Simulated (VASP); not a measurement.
# PbS (Fm-3m) in VASP: settings compared

The runs below take PbS through single point, with PBE, r2SCAN.

Everything below comes from runs of VASP 6.6.1. Logs are shortened: lines on timing, memory, paths and dates and some standing lists are left out, and cuts for length are marked.

**1. The cell of the first run**

It takes space group Fm-3m (No. 225, cubic). Conventional cell: a = 5.941 Å, b = 5.941 Å, c = 5.941 Å, α = 90.00°, β = 90.00°, γ = 90.00°. Within 3.9 Å of Pb (site symmetry m-3m) lie 6 S at 2.97 Å. S (site symmetry m-3m) has 6 Pb at 2.97 Å within 3.9 Å.

**2. Single point, PBE**

INCAR

```
SYSTEM = PbS
  PREC = Accurate
  ENCUT = 500
  EDIFF = 1E-6
  ISMEAR = 0
  SIGMA = 0.01
  LREAL = .False.
  LASPH = .True.
  NELM = 120
  ALGO = Normal
  ISIF = 2
  LWAVE = .False.
  LCHARG = .False.
  GGA = PE
  NBANDS = 17
  GGA_COMPAT = .False.
```

KPOINTS

```
regular mesh
0
Gamma
  8 8 8
  0 0 0
```

POSCAR

```
PbS
1.0
    0.0000000000      2.9705683244      2.9705683244
    2.9705683244      0.0000000000      2.9705683244
    2.9705683244      2.9705683244      0.0000000000
Pb S
1 1
Direct
    0.0000000000      0.0000000000      0.0000000000
    0.5000000000      0.5000000000      0.5000000000
```

Potentials or basis: VASP PAW PBE potentials, release 64 (Pb_d, S).

The run is started by

```bash
> cat potpaw_PBE.64/Pb_d/POTCAR potpaw_PBE.64/S/POTCAR > POTCAR
> mpirun -np 1 vasp_std > vasp.out
```

OUTCAR:

```text
SYSTEM = PbS
   PREC = Accurate
   ENCUT = 500
   EDIFF = 1E-6
   ISMEAR = 0
   LREAL = .False.
   LASPH = .True.
   NELM = 120
   ISIF = 2
   GGA = PE

 ion  position               nearest neighbor table
   1  0.000  0.000  0.000-   2 2.97   2 2.97   2 2.97   2 2.97   2 2.97   2 2.97
   2  0.500  0.500  0.500-   1 2.97   1 2.97   1 2.97   1 2.97   1 2.97   1 2.97

  LATTYP: Found a face centered cubic cell.
 ALAT       =     5.9411366488

  Lattice vectors:

 A1 = (   0.0000000000,   2.9705683244,   2.9705683244)
 A2 = (   2.9705683244,   0.0000000000,   2.9705683244)
 A3 = (   2.9705683244,   2.9705683244,   0.0000000000)

Analysis of symmetry for initial positions (statically):
=====================================================================
 Subroutine PRICEL returns:
 Original cell was already a primitive cell.

 Routine SETGRP: Setting up the symmetry group for a
 face centered cubic supercell.

 Subroutine GETGRP returns: Found 48 space group operations
 (whereof 48 operations were pure point group operations)
 out of a pool of 48 trial point group operations.

The static configuration has the point symmetry O_h .

Analysis of symmetry for dynamics (positions and initial velocities):
=====================================================================
 Subroutine PRICEL returns:
 Original cell was already a primitive cell.

 Routine SETGRP: Setting up the symmetry group for a
 face centered cubic supercell.

 Subroutine GETGRP returns: Found 48 space group operations
 (whereof 48 operations were pure point group operations)
 out of a pool of 48 trial point group operations.

The dynamic configuration has the point symmetry O_h .

 Subroutine INISYM returns: Found 48 space group operations
 (whereof 48 operations are pure point group operations),
 and found     1 'primitive' translations

----------------------------------------------------------------------------------------

                                     Primitive cell

  volume of cell :      52.4262

  direct lattice vectors                    reciprocal lattice vectors
     0.000000000  2.970568324  2.970568324    -0.168317960  0.168317960  0.168317960
     2.970568324  0.000000000  2.970568324     0.168317960 -0.168317960  0.168317960
     2.970568324  2.970568324  0.000000000     0.168317960  0.168317960 -0.168317960

  length of vectors
     4.201018012  4.201018012  4.201018012     0.291535258  0.291535258  0.291535258

  position of ions in fractional coordinates (direct lattice)
     0.000000000  0.000000000  0.000000000
     0.500000000  0.500000000  0.500000000

  ion indices of the primitive-cell ions
   primitive index   ion index
                 1           1
                 2           2

----------------------------------------------------------------------------------------

 KPOINTS: regular mesh

Automatic generation of k-mesh.
 Grid dimensions read from file:
 generate k-points for:    8    8    8

 Generating k-lattice:

  Cartesian coordinates                     Fractional coordinates (reciprocal lattice)
    -0.021039745  0.021039745  0.021039745     0.125000000  0.000000000  0.000000000
     0.021039745 -0.021039745  0.021039745     0.000000000  0.125000000  0.000000000
     0.021039745  0.021039745 -0.021039745     0.000000000  0.000000000  0.125000000

  Length of vectors
     0.036441907  0.036441907  0.036441907

  Shift w.r.t. Gamma in fractional coordinates (k-lattice)
     0.000000000  0.000000000  0.000000000

 Subroutine IBZKPT returns following result:
 ===========================================

 Found     29 irreducible k-points:

 Following reciprocal coordinates:
            Coordinates               Weight
  0.000000  0.000000  0.000000      1.000000
  0.125000  0.000000  0.000000      8.000000
  0.250000  0.000000  0.000000      8.000000
  0.375000  0.000000  0.000000      8.000000
  0.500000  0.000000  0.000000      4.000000
  0.125000  0.125000  0.000000      6.000000
[... 16 lines left out ...]
  0.500000  0.250000  0.125000     48.000000
 -0.375000  0.250000  0.125000     24.000000
 [... further k-points ...]
   k-points           NKPTS =     29   k-points in BZ     NKDIM =     29   number of bands    NBANDS=     17
   number of dos      NEDOS =    301   number of ions     NIONS =      2
   total plane-waves  NPLWV =  32768
   dimension x,y,z NGX =    32 NGY =   32 NGZ =   32
   dimension x,y,z NGXF=    64 NGYF=   64 NGZF=   64
   ions per type =               1   1
   NGX,Y,Z   is equivalent  to a cutoff of  12.66, 12.66, 12.66 a.u.
   NGXF,Y,Z  is equivalent  to a cutoff of  25.33, 25.33, 25.33 a.u.
 SYSTEM =  PbS
   PREC   = accura    normal or accurate (medium, high low for compatibility)
   ISTART =      0    job   : 0-new  1-cont  2-samecut
   ICHARG =      2    charge: 1-file 2-atom 10-const
   ISPIN  =      1    spin polarized calculation?
   LNONCOLLINEAR =      F non collinear calculations
   LSORBIT =      F    spin-orbit coupling
   LASPH  =      T    aspherical Exc in radial PAW
   ENCUT  =  500.0 eV  36.75 Ry    6.06 a.u.   7.66  7.66  7.66*2*pi/ulx,y,z
   NELM   =    120;   NELMIN=  2; NELMDL= -5     # of ELM steps
   EDIFF  = 0.1E-05   stopping-criterion for ELM
   LREAL  =      F    real-space projection
[... 7 lines left out ...]
   TEBEG  =    0.0;   TEEND  =   0.0 temperature during run
   PSTRESS=    0.0 pullay stress
   NELECT =      20.0000    total number of electrons
   NUPDOWN=      -1.0000    fix difference up-down
   EMIN   =  10.00;   EMAX   =-10.00  energy-range for DOS
   EFERMI =   0.00;   METHOD = LEGACY
   ISMEAR =     0;   SIGMA  =   0.01  broadening in eV -4-tet -1-fermi 0-gaus
   EFERMI_NEDOS =   21; number of points for ismear=-14 and -15
   IALGO  =     38    algorithm
   IMIX   =      4    mixing-type and parameters
     AMIX     =   0.40;   BMIX     =  1.00
     AMIX_MAG =   1.60;   BMIX_MAG =  1.00
  volume/ion in A,a.u.               =      26.21       176.89
  Fermi-wavevector in a.u.,A,eV,Ry     =   1.187322  2.243714 19.180598  1.409734
  Thomas-Fermi vector in A             =   2.323476
   LORBIT       =      0    0 simple, 1 ext, 2 COOP (PROOUT), +10 PAW based schemes
   GGA     = PE    functional components
   LHFCALC =     F    Hartree Fock is set to
   AEXX    =    0.0000 exact exchange contribution
   IVDW    =     0    specifies the selected vdW correction
   LEPSILON=     F    determine dielectric tensor
   LRPA    =     F    only Hartree local field effects (RPA)
 non-spin polarized calculation
 Gauss-broadening in eV      SIGMA  =   0.01
  energy-cutoff  :      500.00
  volume of cell :       52.43
 maximum number of plane-waves:      1363
   NGX = 15   NGY = 15   NGZ = 15

 number of electron      19.9999999 magnetization

 Free energy of the ion-electron system (eV)
  ---------------------------------------------------
  ext. energy  EPLUGINS =         0.00000000
  ---------------------------------------------------
  free energy    TOTEN  =        -8.75929019 eV

  energy without entropy =       -8.75929019  energy(sigma->0) =       -8.75929019

 E-fermi :   5.8815     XC(G=0):  -9.6594

 val. band max:        5.7535321022   @ k =   0.5000   0.0000   0.0000
 cond. band min:       6.1354708195   @ k =   0.5000   0.0000   0.0000
 fundamental gap:      0.3819387173
 Fermi energy:         5.8814639683

 k-point     1 :       0.0000    0.0000    0.0000
  band No.  band energies     occupation
      1     -11.0577      2.00000
      2     -11.0577      2.00000
      3     -11.0577      2.00000
      4     -11.0411      2.00000
      5     -11.0411      2.00000
      6      -7.7950      2.00000
[... 9 lines left out ...]
     16      12.5014      0.00000
     17      14.4309      0.00000

 k-point     2 :       0.1250    0.0000    0.0000
  band No.  band energies     occupation
      1     -11.0570      2.00000
      2     -11.0548      2.00000
      3     -11.0548      2.00000
      4     -11.0419      2.00000
      5     -11.0419      2.00000
      6      -7.6630      2.00000
[... 9 lines left out ...]
     16      12.8699      0.00000
     17      15.6196      0.00000

 k-point     3 :       0.2500    0.0000    0.0000
  band No.  band energies     occupation
      1     -11.0605      2.00000
      2     -11.0605      2.00000
      3     -11.0556      2.00000
      4     -11.0309      2.00000
      5     -11.0309      2.00000
      6      -7.2964      2.00000
[... 9 lines left out ...]
     16      13.7184      0.00000
     17      17.6299      0.00000

 k-point     4 :       0.3750    0.0000    0.0000
  band No.  band energies     occupation
      1     -11.0702      2.00000
      2     -11.0702      2.00000
      3     -11.0547      2.00000
      4     -11.0158      2.00000
      5     -11.0158      2.00000
      6      -6.8212      2.00000
[... 9 lines left out ...]
     16      14.9424      0.00000
     17      17.5335      0.00000

 k-point     5 :       0.5000    0.0000    0.0000
  band No.  band energies     occupation
      1     -11.0744      2.00000
      2     -11.0744      2.00000
      3     -11.0545      2.00000
      4     -11.0094      2.00000
      5     -11.0094      2.00000
      6      -6.5657      2.00000
[... 9 lines left out ...]
     16      15.8890      0.00000
     17      16.2959      0.00000

 k-point     6 :       0.1250    0.1250    0.0000
  band No.  band energies     occupation
      1     -11.0613      2.00000
      2     -11.0532      2.00000
      3     -11.0493      2.00000
      4     -11.0493      2.00000
      5     -11.0374      2.00000
      6      -7.6168      2.00000
[... 9 lines left out ...]
     16      13.6382      0.00000
     17      15.0823      0.00000
[... 281 lines left out ...]
 k-point    21 :       0.5000    0.5000    0.0000
  band No.  band energies     occupation
      1     -11.1919      2.00000
      2     -11.0827      2.00000
      3     -11.0158      2.00000
      4     -10.9979      2.00000
      5     -10.9979      2.00000
      6      -6.1428      2.00000
[... 9 lines left out ...]
     16      18.0247      0.00000
     17      18.0449      0.00000

 k-point    22 :       0.3750    0.2500    0.1250
  band No.  band energies     occupation
      1     -11.0884      2.00000
      2     -11.0613      2.00000
      3     -11.0476      2.00000
      4     -11.0292      2.00000
      5     -11.0198      2.00000
      6      -6.9793      2.00000
[... 9 lines left out ...]
     16      15.6248      0.00000
     17      15.9447      0.00000

 k-point    23 :       0.5000    0.2500    0.1250
  band No.  band energies     occupation
      1     -11.1034      2.00000
      2     -11.0558      2.00000
      3     -11.0501      2.00000
      4     -11.0242      2.00000
      5     -11.0131      2.00000
      6      -6.5567      2.00000
[... 9 lines left out ...]
     16      16.0384      0.00000
     17      17.0466      0.00000

 k-point    24 :      -0.3750    0.2500    0.1250
  band No.  band energies     occupation
      1     -11.1089      2.00000
      2     -11.0583      2.00000
      3     -11.0418      2.00000
      4     -11.0291      2.00000
      5     -11.0085      2.00000
      6      -6.3434      2.00000
[... 9 lines left out ...]
     16      16.6760      0.00000
     17      16.9308      0.00000

 [... further k-points ...]

------------------------ aborting loop because EDIFF is reached ----------------------------------------

  FORCE on cell =-STRESS in cart. coord.  units (eV):
  Direction    XX          YY          ZZ          XY          YZ          ZX
  --------------------------------------------------------------------------------------
  -------------------------------------------------------------------------------------
  Total        0.6035848      0.6035848      0.6035848      0.0000000      0.0000000      0.0000000
  in kB       18.4459156     18.4459156     18.4459156      0.0000000      0.0000000      0.0000000
  external PRESSURE =      18.4459156 kB  Pullay stress =       0.0000000 kB

 VOLUME and BASIS-vectors are now :
 -----------------------------------------------------------------------------
  energy-cutoff  :      500.00
  volume of cell :       52.43
      direct lattice vectors                 reciprocal lattice vectors
     0.000000000  2.970568324  2.970568324    -0.168317960  0.168317960  0.168317960
     2.970568324  0.000000000  2.970568324     0.168317960 -0.168317960  0.168317960
     2.970568324  2.970568324  0.000000000     0.168317960  0.168317960 -0.168317960

 POSITION                                       TOTAL-FORCE (eV/Angst)
 -----------------------------------------------------------------------------------
      0.00000      0.00000      0.00000         0.000000     -0.000000     -0.000000
      2.97057      2.97057      2.97057        -0.000000      0.000000      0.000000
 -----------------------------------------------------------------------------------
    total drift:                                0.000000     -0.000000     -0.000000

  FREE ENERGIE OF THE ION-ELECTRON SYSTEM (eV)
  ---------------------------------------------------
  free  energy   TOTEN  =        -8.7592901860 eV

  energy  without entropy=       -8.7592901860  energy(sigma->0) =       -8.75929019
```

Run time: 23 s. Hardware: 1 thread of AMD EPYC 7R43 (Zen 3), shared host; peak memory 0.15 GiB.

What came out:

| Quantity | Value |
| --- | --- |
| Free energy | -8.7593 eV |
| Pressure | 1.8 GPa |
| Band gap on the k mesh | 0.38 eV |

Caveat: spin-orbit coupling is left out, which moves the levels of the heavy elements.

**3. Single point, r2SCAN**

POSCAR is that of step 2.

INCAR.step1

```
  PREC = Accurate
  ENCUT = 550
  ISMEAR = 0
  SIGMA = 0.01
  LREAL = False
  LASPH = True
  NELM = 120
  NBANDS = 17
  GGA = PE
  ALGO = Normal
  EDIFF = 1E-5
  LWAVE = True
  LCHARG = False
  GGA_COMPAT = False
```

INCAR.step2

```
  PREC = Accurate
  ENCUT = 550
  EDIFF = 1E-6
  ISMEAR = 0
  SIGMA = 0.01
  LREAL = False
  LASPH = True
  NELM = 120
  ALGO = Normal
  ISIF = 2
  LWAVE = False
  LCHARG = False
  METAGGA = R2SCAN
  LMIXTAU = True
  NBANDS = 17
  ISTART = 1
  GGA_COMPAT = False
```

KPOINTS

```
Automatic mesh
0
Gamma
  8 8 8
```

Potentials or basis: VASP PAW PBE potentials, release 64 (Pb_d, S).

The run is started by

```bash
> cat potpaw_PBE.64/Pb_d/POTCAR potpaw_PBE.64/S/POTCAR > POTCAR
> cp INCAR.step1 INCAR
> mpirun -np 1 vasp_std > vasp.out
> cp INCAR.step2 INCAR
> mpirun -np 1 vasp_std > vasp.out
```

OUTCAR:

```text
PREC = Accurate
   ENCUT = 550
   EDIFF = 1E-6
   ISMEAR = 0
   LREAL = False
   LASPH = True
   NELM = 120
   ISIF = 2
   METAGGA = R2SCAN
   ISTART = 1

 ion  position               nearest neighbor table
   1  0.000  0.000  0.000-   2 2.97   2 2.97   2 2.97   2 2.97   2 2.97   2 2.97
   2  0.500  0.500  0.500-   1 2.97   1 2.97   1 2.97   1 2.97   1 2.97   1 2.97

  LATTYP: Found a face centered cubic cell.
 ALAT       =     5.9411366488

  Lattice vectors:

 A1 = (   0.0000000000,   2.9705683244,   2.9705683244)
 A2 = (   2.9705683244,   0.0000000000,   2.9705683244)
 A3 = (   2.9705683244,   2.9705683244,   0.0000000000)

Analysis of symmetry for initial positions (statically):
=====================================================================
 Subroutine PRICEL returns:
 Original cell was already a primitive cell.

 Routine SETGRP: Setting up the symmetry group for a
 face centered cubic supercell.

 Subroutine GETGRP returns: Found 48 space group operations
 (whereof 48 operations were pure point group operations)
 out of a pool of 48 trial point group operations.

The static configuration has the point symmetry O_h .

[... 159 lines left out ...]

 E-fermi :   5.7511     XC(G=0): -10.2307

 val. band max:        5.6385111453   @ k =   0.5000   0.0000   0.0000
 cond. band min:       6.2782002967   @ k =   0.5000   0.0000   0.0000
 fundamental gap:      0.6396891513
 Fermi energy:         5.7510974442

 k-point     1 :       0.0000    0.0000    0.0000
  band No.  band energies     occupation
      1     -11.8065      2.00000
      2     -11.8065      2.00000
      3     -11.8065      2.00000
      4     -11.7905      2.00000
      5     -11.7905      2.00000
      6      -8.5325      2.00000
[... 457 lines left out ...]
      4     -11.7783      2.00000
      5     -11.7575      2.00000
      6      -7.0570      2.00000
[... 9 lines left out ...]
     16      17.0730      0.00000
     17      17.4412      0.00000

 [... further k-points ...]

------------------------ aborting loop because EDIFF is reached ----------------------------------------

  FORCE on cell =-STRESS in cart. coord.  units (eV):
  Direction    XX          YY          ZZ          XY          YZ          ZX
  --------------------------------------------------------------------------------------
  -------------------------------------------------------------------------------------
  Total        0.3262602      0.3262602      0.3262602      0.0000000      0.0000000     -0.0000000
  in kB        9.9707087      9.9707087      9.9707087      0.0000000      0.0000000     -0.0000000
  external PRESSURE =       9.9707087 kB  Pullay stress =       0.0000000 kB

 VOLUME and BASIS-vectors are now :
 -----------------------------------------------------------------------------
  energy-cutoff  :      550.00
  volume of cell :       52.43
      direct lattice vectors                 reciprocal lattice vectors
     0.000000000  2.970568324  2.970568324    -0.168317960  0.168317960  0.168317960
     2.970568324  0.000000000  2.970568324     0.168317960 -0.168317960  0.168317960
     2.970568324  2.970568324  0.000000000     0.168317960  0.168317960 -0.168317960

 POSITION                                       TOTAL-FORCE (eV/Angst)
 -----------------------------------------------------------------------------------
      0.00000      0.00000      0.00000         0.000000     -0.000000      0.000000
      2.97057      2.97057      2.97057        -0.000000      0.000000     -0.000000
 -----------------------------------------------------------------------------------
    total drift:                                0.000000     -0.000000     -0.000000

  FREE ENERGIE OF THE ION-ELECTRON SYSTEM (eV)
  ---------------------------------------------------
  free  energy   TOTEN  =       -65.6091952586 eV

  energy  without entropy=      -65.6091952586  energy(sigma->0) =      -65.60919526
```

OUTCAR.step1:

```text
PREC = Accurate
   ENCUT = 550
   ISMEAR = 0
   LREAL = False
   LASPH = True
[... 701 lines left out ...]
      0.00000      0.00000      0.00000         0.000000     -0.000000     -0.000000
      2.97057      2.97057      2.97057        -0.000000      0.000000      0.000000
 -----------------------------------------------------------------------------------
    total drift:                                0.000000     -0.000000     -0.000000

  FREE ENERGIE OF THE ION-ELECTRON SYSTEM (eV)
  ---------------------------------------------------
  free  energy   TOTEN  =        -8.7593142334 eV

  energy  without entropy=       -8.7593142334  energy(sigma->0) =       -8.75931423
```

It took 1.9 min on 1 thread of AMD EPYC 7R43 (Zen 3), shared host; peak memory 0.16 GiB.

What came out:

- Free energy: -65.6092 eV
- Pressure: 1.0 GPa
- Band gap on the k mesh: 0.64 eV

Levels at points of the mesh, in eV from the valence-band top:
```
           k point  band 8  band 9  band 10  band 11  band 12  band 13
(0.00, 0.00, 0.00)   -2.31   -2.31    -2.31     5.54     5.54     5.54
(0.50, 0.00, 0.00)   -1.91   -1.91     0.00     0.64     2.19     2.19
(0.50, 0.50, 0.00)   -5.34   -3.58    -3.58     4.17     5.99     6.07
```

Caveat: the PAW data sets were made with another functional, which shifts forces and pressure a little; spin-orbit coupling is left out, which moves the levels of the heavy elements. A k mesh can miss the band edges.
